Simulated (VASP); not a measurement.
Wanted: the native input for a VASP 6.6.1 run.

```yaml
Task: single point
Functional: r2SCAN
Potentials_or_basis: VASP PAW PBE potentials, release 64 (Ge_d)
Cutoff: 550 eV
k_mesh: 6 × 6 × 6
Occupations: gaussian, width 0.01 eV
Spin: no spin polarisation
Dipole_correction: no
Further_INCAR_settings: ALGO = Normal; EDIFF = 1e-06; NBANDS = 21
```

The system is Ge.

```
CELL_PARAMETERS angstrom
0.00000 2.81995 2.83580
2.81995 0.00000 2.83580
2.81995 2.81995 0.00000
ATOMIC_POSITIONS crystal
Ge 0.00000 0.00000 0.00000
Ge 0.25000 0.25000 0.25000
```

One way to write it, as run:

POSCAR

```
Ge
1.0
    0.0000000000      2.8199470000      2.8357990000
    2.8199470000      0.0000000000      2.8357990000
    2.8199470000      2.8199470000      0.0000000000
Ge
2
Direct
    0.0000000000      0.0000000000      0.0000000000
    0.2500000000      0.2500000000      0.2500000000
```

INCAR.step1

```
SYSTEM = Ge
PREC     = Accurate       ! precision mode
ENCUT    = 550            ! plane-wave cutoff, eV
ISMEAR   = 0              ! smearing method
SIGMA    = 0.01           ! smearing width, eV
LREAL    = .False.        ! projectors in reciprocal space
LASPH    = .True.         ! aspherical terms in the spheres
NELM     = 120            ! most SCF steps
NBANDS   = 21             ! bands
GGA      = PE             ! functional
ALGO     = Normal         ! electronic algorithm
EDIFF    = 1E-5           ! SCF threshold, eV
LWAVE    = .True.         ! write WAVECAR
LCHARG   = .False.        ! write CHGCAR
GGA_COMPAT= .False.
```

INCAR.step2

```
SYSTEM = Ge
PREC     = Accurate       ! precision mode
ENCUT    = 550            ! plane-wave cutoff, eV
EDIFF    = 1E-6           ! SCF threshold, eV
ISMEAR   = 0              ! smearing method
SIGMA    = 0.01           ! smearing width, eV
LREAL    = .False.        ! projectors in reciprocal space
LASPH    = .True.         ! aspherical terms in the spheres
NELM     = 120            ! most SCF steps
ALGO     = Normal         ! electronic algorithm
ISIF     = 2              ! what is computed and relaxed
LWAVE    = .False.        ! write WAVECAR
LCHARG   = .False.        ! write CHGCAR
METAGGA  = R2SCAN         ! meta-GGA
LMIXTAU  = .True.       
NBANDS   = 21             ! bands
ISTART   = 1            
GGA_COMPAT= .False.
```

KPOINTS

```
Automatic mesh
0
Gamma
  6 6 6
  0 0 0
```

Potentials or basis: VASP PAW PBE potentials, release 64 (Ge_d).

Run with:

```bash
$ cat potpaw_PBE.64/Ge_d/POTCAR > POTCAR
$ cp INCAR.step1 INCAR
$ mpirun -np 1 vasp_std > vasp.out
$ cp INCAR.step2 INCAR
$ mpirun -np 1 vasp_std > vasp.out
```

It gave:

```
Pressure               : 1.0 GPa
Band gap on the k mesh : 0.43 eV
```

Caveat: the PAW data sets were made with another functional, which shifts forces and pressure a little.

Wall time 84 s on 1 thread of Intel(R) Xeon(R) Platinum 8488C (Sapphire Rapids) (shared host), peak memory 0.19 GiB.
